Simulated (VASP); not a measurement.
Here is a VASP 6.6.1 calculation.

Contents of POSCAR:

```
Li
1.0
    9.0000000000      0.0000000000      0.0000000000
    0.0000000000      9.0000000000      0.0000000000
    0.0000000000      0.0000000000     12.0000000000
Li
2
Direct
    0.5014444400      0.5023333300      0.3914625000
    0.5014444400      0.5023333300      0.6142041700
```

File INCAR.step1:

```
ALGO = Normal
EDIFF = 1E-5
EFERMI = MIDGAP
ENCUT = 650
GGA = PE
GGA_COMPAT = False
ISIF = 0
ISMEAR = 0
LASPH = True
LCHARG = True
LREAL = False
LWAVE = True
NELM = 100
NELMDL = -8
PREC = Accurate
SIGMA = 0.03
```

INCAR.step2

```
ALGO = All
EDIFF = 1E-6
EFERMI = MIDGAP
ENCUT = 650
GGA = AM
GGA_COMPAT = False
ISEARCH = 1
ISIF = 0
ISMEAR = 0
ISTART = 1
LASPH = True
LCHARG = False
LREAL = False
LWAVE = False
NELM = 100
NELMDL = -8
PREC = Accurate
SIGMA = 0.03
```

The input KPOINTS:

```
k-points
0
Gamma
  1 1 1
```

Potentials or basis: VASP PAW PBE potentials, release 64 (Li_sv).

Run with:

```console
$ cat potpaw_PBE.64/Li_sv/POTCAR > POTCAR
$ cp INCAR.step1 INCAR
$ mpirun -np 1 vasp_gam > vasp.out
$ cp INCAR.step2 INCAR
$ mpirun -np 1 vasp_gam > vasp.out
```

Predict the gap between the frontier levels.

1.49 eV.

What does it give for the largest force?

0.146 eV/Å.

Forces in eV/Å, atoms in the order of the input:
```
Li   0.000  0.000 -0.146
Li   0.000  0.000  0.146
```

Caveat: the PAW data sets were made with another functional, which shifts forces and pressure a little.

Time and hardware: the AM05 single point behind this (2 atoms in its input) took 2.8 min (wall time) on one MPI rank of AMD EPYC 7R13 (Zen 3). The host was shared with other jobs, which can slow a run.
